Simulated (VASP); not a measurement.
# SiS2 (Ibam) in VASP: single point with PBE+D3(BJ)

Aim: the single point of SiS2 with PBE+D3(BJ).

Program: VASP 6.6.1. These are calculated values, not measurements. Logs are shortened: lines on timing, memory, paths and dates and some standing lists are left out, and cuts for length are marked.

## Step 1: The cell of the first run

It takes space group Ibam (No. 72, orthorhombic). The conventional cell has a = 5.410 Å, b = 9.559 Å, c = 5.527 Å, α = 90.00°, β = 90.00°, γ = 90.00°. Si (site symmetry 222) has 4 S at 2.14 Å and 2 Si at 2.76 Å within 2.8 Å. S (site symmetry m) has 2 Si at 2.14 Å within 2.8 Å.

## Step 2: Single point, PBE+D3(BJ)

INCAR

```
PREC     = Accurate       # precision mode
ENCUT    = 500            # plane-wave cutoff, eV
EDIFF    = 1E-6           # SCF threshold, eV
ISMEAR   = 0              # smearing method
SIGMA    = 0.02           # smearing width, eV
LREAL    = False          # projectors in reciprocal space
LASPH    = True           # aspherical terms in the spheres
NELM     = 120            # most SCF steps
ALGO     = Normal         # electronic algorithm
ISIF     = 2              # what is computed and relaxed
LWAVE    = False          # write WAVECAR
LCHARG   = False          # write CHGCAR
GGA      = PE             # functional
IVDW     = 12             # dispersion correction
NBANDS   = 25             # bands
GGA_COMPAT= False
```

KPOINTS

```
regular mesh
0
Gamma
  6 6 6
```

POSCAR

```
SiS2
1.0
   -2.7048507274      4.7795282866      2.7635088383
    2.7048507274     -4.7795282866      2.7635088383
    2.7048507274      4.7795282866     -2.7635088383
Si S
2 4
Direct
    0.7500000000      0.7500000000      0.0000000000
    0.2500000000      0.2500000000      0.0000000000
    0.1193582205      0.2168238873      0.3361821078
    0.8806417795      0.7831761127      0.6638178922
    0.6193582205      0.2831761127      0.9025343332
    0.3806417795      0.7168238873      0.0974656668
```

Potentials or basis: VASP PAW PBE potentials, release 64 (Si, S).

Launch:

```
cat potpaw_PBE.64/Si/POTCAR potpaw_PBE.64/S/POTCAR > POTCAR
mpirun -np 1 vasp_std > vasp.out
```

OUTCAR:

```text
PREC = Accurate
   ENCUT = 500
   EDIFF = 1E-6
   ISMEAR = 0
   LREAL = False
   LASPH = True
   NELM = 120
   ISIF = 2
   GGA = PE
   IVDW = 12
 IVDW          = 12

 ion  position               nearest neighbor table
   1  0.750  0.750  0.000-   6 2.14   4 2.14   3 2.14   5 2.14   2 2.76   2 2.76
   2  0.250  0.250  0.000-   5 2.14   4 2.14   3 2.14   6 2.14   1 2.76   1 2.76
   3  0.119  0.217  0.336-   1 2.14   2 2.14
   4  0.881  0.783  0.664-   1 2.14   2 2.14
   5  0.619  0.283  0.903-   2 2.14   1 2.14
   6  0.381  0.717  0.097-   1 2.14   2 2.14

  LATTYP: Found a body centered orthorhombic cell.
 ALAT       =     5.4097014548
 B/A-ratio  =     1.0216862655
 C/A-ratio  =     1.7670210922

  Lattice vectors:

 A1 = (  -2.7048507274,   4.7795282866,  -2.7635088383)
 A2 = (   2.7048507274,   4.7795282866,   2.7635088383)
 A3 = (   2.7048507274,  -4.7795282866,  -2.7635088383)

Analysis of symmetry for initial positions (statically):
=====================================================================
 Subroutine PRICEL returns:
 Original cell was already a primitive cell.

 Routine SETGRP: Setting up the symmetry group for a
 body centered orthorhombic supercell.

 Subroutine GETGRP returns: Found  8 space group operations
 (whereof  4 operations were pure point group operations)
 out of a pool of  8 trial point group operations.

The static configuration has the point symmetry C_2h.
 The point group associated with its full space group is D_2h.

Analysis of symmetry for dynamics (positions and initial velocities):
=====================================================================
 Subroutine PRICEL returns:
 Original cell was already a primitive cell.

 Routine SETGRP: Setting up the symmetry group for a
 body centered orthorhombic supercell.

 Subroutine GETGRP returns: Found  8 space group operations
 (whereof  4 operations were pure point group operations)
 out of a pool of  8 trial point group operations.

The dynamic configuration has the point symmetry C_2h.
 The point group associated with its full space group is D_2h.

 Subroutine INISYM returns: Found  8 space group operations
 (whereof  4 operations are pure point group operations),
 and found     1 'primitive' translations

[... 102 lines left out ...]
   EDIFF  = 0.1E-05   stopping-criterion for ELM
   LREAL  =      F    real-space projection
   EDIFFG = 0.1E-04   stopping-criterion for IOM
   NSW    =      0    number of steps for IOM
   IBRION =     -1    ionic relax: 0-MD 1-quasi-New 2-CG
   NFREE  =      0    steps in history (QN), initial steepest desc. (CG)
   ISIF   =      2    stress and relaxation
   ISYM   =      2    0-nonsym 1-usesym 2-fastsym
   POTIM  = 0.5000    time-step for ionic-motion
   TEBEG  =    0.0;   TEEND  =   0.0 temperature during run
   PSTRESS=    0.0 pullay stress
   NELECT =      32.0000    total number of electrons
   NUPDOWN=      -1.0000    fix difference up-down
   EMIN   =  10.00;   EMAX   =-10.00  energy-range for DOS
   EFERMI =   0.00;   METHOD = LEGACY
   ISMEAR =     0;   SIGMA  =   0.02  broadening in eV -4-tet -1-fermi 0-gaus
   EFERMI_NEDOS =   21; number of points for ismear=-14 and -15
   IALGO  =     38    algorithm
   IMIX   =      4    mixing-type and parameters
     AMIX     =   0.40;   BMIX     =  1.00
     AMIX_MAG =   1.60;   BMIX_MAG =  1.00
  volume/ion in A,a.u.               =      23.82       160.73
  Fermi-wavevector in a.u.,A,eV,Ry     =   0.994127  1.878627 13.446475  0.988288
  Thomas-Fermi vector in A             =   2.126056
   LORBIT       =      0    0 simple, 1 ext, 2 COOP (PROOUT), +10 PAW based schemes
   GGA     = PE    functional components
   LHFCALC =     F    Hartree Fock is set to
   AEXX    =    0.0000 exact exchange contribution
   IVDW    =    12    specifies the selected vdW correction
   LEPSILON=     F    determine dielectric tensor
   LRPA    =     F    only Hartree local field effects (RPA)
 non-spin polarized calculation
 Gauss-broadening in eV      SIGMA  =   0.02
  energy-cutoff  :      500.00
  volume of cell :      142.91
 maximum number of plane-waves:      3642
 NGX is ok and might be reduce to    48

 number of electron      31.9999999 magnetization

 Free energy of the ion-electron system (eV)
  ---------------------------------------------------
  ext. energy  EPLUGINS =         0.00000000
  ---------------------------------------------------
  free energy    TOTEN  =       -31.26091652 eV

  energy without entropy =      -31.26091652  energy(sigma->0) =      -31.26091652

 E-fermi :   2.5802     XC(G=0):  -8.4392

 val. band max:        2.4751206315   @ k =  -0.3333   0.3333   0.1667
 cond. band min:       5.1317968587   @ k =   0.5000   0.5000   0.5000
 fundamental gap:      2.6566762271
 Fermi energy:         2.5802063081

 k-point     1 :       0.0000    0.0000    0.0000
  band No.  band energies     occupation
      1     -12.1607      2.00000
      2     -10.0196      2.00000
      3      -9.4909      2.00000
      4      -9.3385      2.00000
      5      -5.0542      2.00000
      6      -3.6181      2.00000
[... 661 lines left out ...]
     24       8.6325      0.00000
     25      10.7459      0.00000

 [... further k-points ...]

------------------------ aborting loop because EDIFF is reached ----------------------------------------

 Edisp (eV)   -1.47728

 E8    (eV) :    -0.5510

  FORCE on cell =-STRESS in cart. coord.  units (eV):
  Direction    XX          YY          ZZ          XY          YZ          ZX
  --------------------------------------------------------------------------------------
  -------------------------------------------------------------------------------------
  Total      -0.20071    -0.18568    -0.27541     0.00000     0.00000     0.00000
  in kB      -2.25028    -2.08171    -3.08777     0.00000     0.00000     0.00000
  external pressure =       -2.47 kB  Pullay stress =        0.00 kB

 VOLUME and BASIS-vectors are now :
 -----------------------------------------------------------------------------
  energy-cutoff  :      500.00
  volume of cell :      142.91
      direct lattice vectors                 reciprocal lattice vectors
    -2.704850727  4.779528287  2.763508838     0.000000000  0.104612834  0.180929401
     2.704850727 -4.779528287  2.763508838     0.184853084  0.000000000  0.180929401
     2.704850727  4.779528287 -2.763508838     0.184853084  0.104612834  0.000000000

 POSITION                                       TOTAL-FORCE (eV/Angst)
 -----------------------------------------------------------------------------------
      0.00000      0.00000      4.14526        -0.000000     -0.000000      0.000000
      0.00000      0.00000      1.38175        -0.000000     -0.000000      0.000000
      1.17295      1.14095     -0.00000        -0.034396     -0.032734     -0.000000
      1.53190      3.63858      2.76351         0.034396      0.032734      0.000000
      1.53190      5.92048     -0.00000         0.034396     -0.032734     -0.000000
      1.17295     -1.14095      2.76351        -0.034396      0.032734      0.000000
 -----------------------------------------------------------------------------------
    total drift:                                0.000000      0.000000     -0.000000

  FREE ENERGIE OF THE ION-ELECTRON SYSTEM (eV)
  ---------------------------------------------------
  free  energy   TOTEN  =       -32.7381970326 eV

  energy  without entropy=      -32.7381970326  energy(sigma->0) =      -32.73819703
```

OSZICAR:

```text
N       E                     dE             d eps       ncg     rms          rms(c)
DAV:   1     0.145256254087E+03    0.14526E+03   -0.12625E+04  2300   0.104E+03
DAV:   2    -0.202671199124E+02   -0.16552E+03   -0.15500E+03  3172   0.183E+02
DAV:   3    -0.320084867395E+02   -0.11741E+02   -0.11637E+02  3077   0.522E+01
DAV:   4    -0.322236678038E+02   -0.21518E+00   -0.21483E+00  2872   0.862E+00
DAV:   5    -0.322296616451E+02   -0.59938E-02   -0.59919E-02  3093   0.141E+00    0.182E+01
DAV:   6    -0.313803178329E+02    0.84934E+00   -0.12462E+00  2509   0.471E+00    0.105E+01
DAV:   7    -0.312641334405E+02    0.11618E+00   -0.10068E+00  2741   0.427E+00    0.304E+00
DAV:   8    -0.312612500212E+02    0.28834E-02   -0.11120E-01  2699   0.161E+00    0.832E-01
DAV:   9    -0.312607975621E+02    0.45246E-03   -0.42215E-03  3053   0.340E-01    0.470E-01
DAV:  10    -0.312609199442E+02   -0.12238E-03   -0.16651E-03  2733   0.200E-01    0.990E-02
DAV:  11    -0.312609012579E+02    0.18686E-04   -0.11235E-04  2940   0.596E-02    0.594E-02
DAV:  12    -0.312609050156E+02   -0.37577E-05   -0.14751E-05  2975   0.189E-02    0.145E-02
DAV:  13    -0.312609166151E+02   -0.11599E-04   -0.11884E-05  2568   0.189E-02    0.250E-02
DAV:  14    -0.312609165170E+02    0.98105E-07   -0.98699E-07  2294   0.550E-03
   1 F= -.32738197E+02 E0= -.32738197E+02  d E =-.213933E-15
```

stdout:

```text
POSCAR found type information on POSCAR SiS
 POSCAR found :  2 types and       6 ions
 scaLAPACK will be used
 LDA part: xc-table for (Slater+PW92), standard interpolation
 POSCAR, INCAR and KPOINTS ok, starting setup
 FFT: planning ... GRIDC
 FFT: planning ... GRID_SOFT
 FFT: planning ... GRID
 WAVECAR not read
 entering main loop
```

It took 2.6 min on 1 thread of AMD EPYC 7R13 (Zen 3), shared host; peak memory 0.36 GiB.

Results:

* Free energy: -32.7382 eV
* Pressure: -0.2 GPa
* Largest force: 0.047 eV/Å
* Band gap on the k mesh: 2.66 eV (least direct gap 2.99 eV)
* Dispersion energy per atom: -0.246 eV

Forces on the atoms (eV/Å):
```
Si   0.000  0.000  0.000
Si   0.000  0.000  0.000
S   -0.034 -0.033  0.000
S    0.034  0.033  0.000
S    0.034 -0.033  0.000
S   -0.034  0.033  0.000
```

Stress tensor (GPa, compression positive):
```
-0.23  0.00  0.00
 0.00 -0.21  0.00
 0.00  0.00 -0.31
```

Levels at points of the mesh, in eV from the valence-band top:
```tsv
k point	band 14	band 15	band 16	band 17	band 18	band 19
(0.00, 0.00, 0.00)	-0.73	-0.67	-0.65	3.38	3.80	3.99
(0.50, 0.00, 0.00)	-1.29	-0.72	-0.72	3.41	3.41	5.02
(0.00, 0.50, 0.00)	-1.02	-0.55	-0.55	3.26	3.26	4.63
(0.50, 0.50, 0.00)	-1.24	-1.05	-0.04	3.95	4.64	4.92
(0.50, 0.50, 0.50)	-1.93	-1.39	-0.34	2.66	3.76	4.07
```
